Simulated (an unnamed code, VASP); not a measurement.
# Two plane-wave programs on Al3C

INCAR

```
SYSTEM = Al3C
PREC = Accurate ; ENCUT = 520
EDIFF = 1E-6 ; ISMEAR = 0
SIGMA = 0.1 ; LREAL = .False.
LASPH = .True. ; NELM = 200
ALGO = Normal ; ISIF = 2
LWAVE = .False. ; LCHARG = .False.
ISPIN = 2 ; MAGMOM = 0 0 0 2
LORBIT = 11 ; LDIPOL = .True.
IDIPOL = 3 ; DIPOL = 0.5 0.5 0.353
GGA = PE ; NBANDS = 18
GGA_COMPAT = .False. ; NELMDL = -8
```

File KPOINTS:

```
regular mesh
0
Gamma
  9 9 1
  0 0 0
```

File POSCAR:

```
Al3C
1.0
    2.8567582918      0.0000000000      0.0000000000
   -1.4283791459      2.4740252532      0.0000000000
    0.0000000000      0.0000000000     21.6013782090
Al C
3 1
Direct
    0.6666666667      0.3333333333      0.1851733700
    0.3333333333      0.6666666667      0.2916813796
    0.0000000000      0.0000000000      0.3981865474
    0.3333333333     -0.3333333333      0.5384553752
```

Input for the unnamed code:

```yaml
crystal:
  lattice:
    - [2.8567582918, 0.0, 0.0]
    - [-1.4283791459, 2.4740252532, 0.0]
    - [0.0, 0.0, 21.601378209]
  atoms:
    - { symbol: Al, position: [0.6666666667, 0.3333333333, 0.18517337] }
    - { symbol: Al, position: [0.3333333333, 0.6666666667, 0.2916813796] }
    - { symbol: Al, position: [0.0, 0.0, 0.3981865474] }
    - { symbol: C, position: [0.3333333333, -0.3333333333, 0.5384553752], spin: 2.0 }
basis:
  ecutwfc: 420
kpoints:
  mp_grid: { grid: [9, 9, 1] }
hamiltonian:
  xc: pbe
  pseudopotentials: { kind: paw, paw: { folder: soft_1 } }
scf:
  occupations: { method: gaussian, width: 0.1 }
output:
  forces: true
  eigenvalues: true
  populations: true
  write_density: true
  write_potential: true
  elf: true
  volumetric_format: npy
magnetization:
  spin_polarized: true
efield:
  axis: 3
  dipole_correction: true
  ramp_width: 0.04
```

Alike in both runs: task single point; functional PBE; k mesh 9 × 9 × 1; occupations gaussian, width 0.1 eV; collinear spin.

```csv
,VASP,unnamed code
version,VASP 6.6.1,unnamed code
potentials or method,"VASP PAW PBE potentials, release 64 (Al, C)","scalar-relativistic, plane waves, PAW"
plane-wave cutoff (eV),520,420
valence electrons in the cell,13,13
```

|  | VASP | unnamed code | unnamed code less VASP |
| --- | --- | --- | --- |
| gap on the k mesh at the Fermi level (eV) | none | none | - |
| rms of the force components (eV/Å) | 0.338 | 0.340 | +0.0017 |
| net moment per atom (μB) | 0.19 | 0.19 | -0.001 |
| size of the moment on the site where the two differ most (μB) | 0.33 | 0.54 | +0.210 |

Site moments also hang on the region over which each program counts them. Atom by atom the forces differ by 0.002 eV/Å (rms over components). A gap of «none» marks a metal or a gap that the smearing closes. The unnamed code's warnings: xc potential rough in thin density.

Cost of the runs:

|  | unnamed code | VASP |
| --- | --- | --- |
| wall time | 13 s | not given |
| run on | 1 thread | 1 core |
| processor | Arm Neoverse V2 | Intel Xeon 8259CL |
| launch command | `dft run input.yaml --threads 1 --pin off --max-ram 3072MiB --backend cpu --events-out ev --progress --plain --runs-dir out` | `mpirun -np 1 vasp_std > vasp.out` |

Each run was timed once on a host shared with other jobs, which can slow it. A run may also have computed things that aren't shown. The unnamed code was a development build. These times show the scale of the cost.
